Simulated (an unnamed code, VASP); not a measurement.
## AlGaAs2 in VASP and in the unnamed code

```xyz
4
Lattice="4.0791 0.0000 0.0000 0.0000 4.0791 0.0000 0.0000 0.0000 5.6721" Properties=species:S:1:pos:R:3 pbc="T T T"
Al    2.0396    2.0396    2.8361
Ga    0.0000    0.0000    0.0000
As    2.0396    0.0000    1.4292
As    0.0000    2.0396    4.2429
```

Alike in both runs: task relaxation of cell and atoms; functional PBE; k mesh 8 × 8 × 6; occupations gaussian, width 0.02 eV; no spin polarisation.

```csv
,VASP,unnamed code
version,VASP 6.6.1,unnamed code
potentials or method,"VASP PAW PBE potentials, release 64 (Al, Ga_d, As), cutoff 600 eV","scalar-relativistic, plane waves, PAW"
valence electrons in the cell,26,46
```

```csv
,VASP,unnamed code,unnamed code less VASP
"gap on the k mesh at the Fermi level, each at its own relaxed structure (eV)",0.85,0.86,+0.011
relaxed volume (Å³/atom),23.65,23.61,-0.046
relaxed cell length with the largest relative difference (Å),5.739,5.733,-0.0053
```

VASP's potentials hold 26 valence electrons a cell and the unnamed code's 46, so a difference there can come from the potentials and not from the codes.

Run times:

- unnamed code: 45 s of wall time on 1 thread of an Intel Xeon at 2.7 GHz, started by `dft run input.yaml --threads 1 --pin off --max-ram 2560MiB --backend cpu --events-out ev --progress --plain --runs-dir out`.

Each time is that of a single run on a shared host, so it is rough. The unnamed code's time covers its whole relaxation, of 3 steps. The unnamed code was a development build. These times show the scale of the cost.
